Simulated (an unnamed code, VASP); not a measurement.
**InGaAs2: VASP beside the unnamed code**

Contents of POSCAR:

```
InGaAs2
1.0
    4.1532821655      0.0000000000      0.0000000000
    0.0000000000      4.1532821655      0.0000000000
    0.0000000000      0.0000000000      5.9223026311
In Ga As
1 1 2
Direct
    0.0000000000      0.0000000000      0.5000000000
    0.5000000000      0.5000000000      0.0000000000
    0.5000000000      0.0000000000      0.7698871174
    0.0000000000      0.5000000000      0.2301128826
```

The input INCAR.step1:

```
SYSTEM = InGaAs2
PREC = Accurate
ENCUT = 520
ISMEAR = 0
SIGMA = 0.03
LREAL = .False.
LASPH = .True.
NELM = 80
NBANDS = 26
GGA = PE
ALGO = Normal
EDIFF = 1E-4
LWAVE = .True.
LCHARG = .False.
```

Contents of INCAR.step2:

```
SYSTEM = InGaAs2
PREC = Accurate
ENCUT = 520
EDIFF = 1E-6
ISMEAR = 0
SIGMA = 0.03
LREAL = .False.
LASPH = .True.
NELM = 80
ALGO = Normal
ISIF = 2
LWAVE = .False.
LCHARG = .False.
METAGGA = R2SCAN
LMIXTAU = .True.
NBANDS = 26
ISTART = 1
```

File KPOINTS:

```
Automatic mesh
0
Gamma
  8 8 6
  0 0 0
```

Input for the unnamed code:

```yaml
crystal:
  lattice:
    - [4.1532821655, 0.0, 0.0]
    - [0.0, 4.1532821655, 0.0]
    - [0.0, 0.0, 5.9223026311]
  atoms:
    - { symbol: In, position: [0.0, 0.0, 0.5] }
    - { symbol: Ga, position: [0.5, 0.5, 0.0] }
    - { symbol: As, position: [0.5, 0.0, 0.7698871174] }
    - { symbol: As, position: [0.0, 0.5, 0.2301128826] }
basis:
  ecutwfc: 500
kpoints:
  mp_grid: { grid: [8, 8, 6] }
hamiltonian:
  xc: r2scan
scf:
  occupations: { method: gaussian, width: 0.03 }
output:
  forces: true
  stress: true
  eigenvalues: true
  write_density: true
  write_potential: true
  elf: true
  volumetric_format: npy
```

Alike in both runs: task single point; functional r2SCAN; k mesh 8 × 8 × 6; occupations gaussian, width 0.03 eV; no spin polarisation.

|  | VASP | unnamed code |
| --- | --- | --- |
| version | VASP 6.6.1 | unnamed code |
| potentials or method | VASP PAW PBE potentials, release 64 (In_d, Ga_d, As) | scalar-relativistic, plane waves, PAW |
| plane-wave cutoff (eV) | 520 | 500 |
| valence electrons in the cell | 36 | 56 |

```tsv
	VASP	unnamed code	unnamed code less VASP
gap on the k mesh at the Fermi level (eV)	0.28	0.30	+0.010
least direct gap on the mesh (eV)	0.28	0.30	+0.010
pressure (GPa)	0.0	0.0	-0.04
```

VASP's potentials were made for PBE, not for r2SCAN. VASP's potentials hold 36 valence electrons a cell and the unnamed code's 56, so a difference there can come from the potentials and not from the codes.

Time and hardware:

|  | VASP | unnamed code |
| --- | --- | --- |
| wall time | not given | 98 s |
| run on | 1 core | 1 thread |
| processor | Intel Xeon Platinum 8375C (Ice Lake) | Intel Xeon at 2.5 GHz (Skylake/Cascade Lake) |
| launch command | `mpirun -np 1 vasp_std > vasp.out` | `dft run input.yaml --threads 1 --pin off --max-ram 2560MiB --backend cpu --events-out ev --progress --plain --runs-dir out` |

Each time is that of a single run on a host shared with other jobs, which can slow it. A run may also have computed things that aren't shown. The unnamed code was a development build.
